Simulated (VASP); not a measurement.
Write the native input for VASP 6.6.1 that does the following.

- Task: single point
- Functional: PBE
- Potentials or basis: VASP PAW PBE potentials, release 64 (Na_pv, Sc_sv, Tl_d, P)
- Cutoff: 500 eV
- k mesh: 3 × 3 × 3
- Occupations: gaussian, width 0.2 eV
- Spin: no spin polarisation
- Dipole correction: no
- Further INCAR settings: ALGO = Normal; EDIFF = 1e-06; NBANDS = 40

The structure of Na3ScTlP3 lies in POSCAR:

```
Na3ScTlP3
1.0
    5.7765305800      0.0000000000      0.0000000000
    0.0000000000      5.7765305800      0.0000000000
    0.0000000000      0.0000000000      5.7765305800
Na Sc Tl P
3 1 1 3
Direct
    0.5000000000      0.0000000000      0.0000000000
    0.0000000000      0.5000000000      0.0000000000
    0.0000000000      0.0000000000      0.5000000000
    0.0000000000      0.0000000000      0.0000000000
    0.5000000000      0.5000000000      0.5000000000
    0.0000000000      0.5000000000      0.5000000000
    0.5000000000      0.0000000000      0.5000000000
    0.5000000000      0.5000000000      0.0000000000
```

The cell was generated, and may not be a known phase.

These files were run (other wordings do the same):

INCAR

```
  ALGO = Normal
  EDIFF = 1E-6
  ENCUT = 500
  GGA = PE
  GGA_COMPAT = False
  ISIF = 2
  ISMEAR = 0
  LASPH = True
  LCHARG = False
  LREAL = False
  LWAVE = False
  NBANDS = 40
  NELM = 120
  PREC = Accurate
  SIGMA = 0.2
```

KPOINTS

```
k-points
0
Gamma
  3 3 3
```

Potentials or basis: VASP PAW PBE potentials, release 64 (Na_pv, Sc_sv, Tl_d, P).

The run is started by

```sh
$ cat potpaw_PBE.64/Na_pv/POTCAR potpaw_PBE.64/Sc_sv/POTCAR potpaw_PBE.64/Tl_d/POTCAR potpaw_PBE.64/P/POTCAR > POTCAR
$ mpirun -np 1 vasp_std > vasp.out
```

It gave:

The pressure is -0.1 GPa and the band gap on the k mesh is zero (bands 30 and 31 overlap by 0.41 eV).

Caveat: the k points lie up to 0.36 Å⁻¹ apart; spin-orbit coupling is left out, which moves the levels of the heavy elements.

Run time: 90 s on 1 thread of Intel Xeon 8481C, on a shared host, peak memory 0.26 GiB.
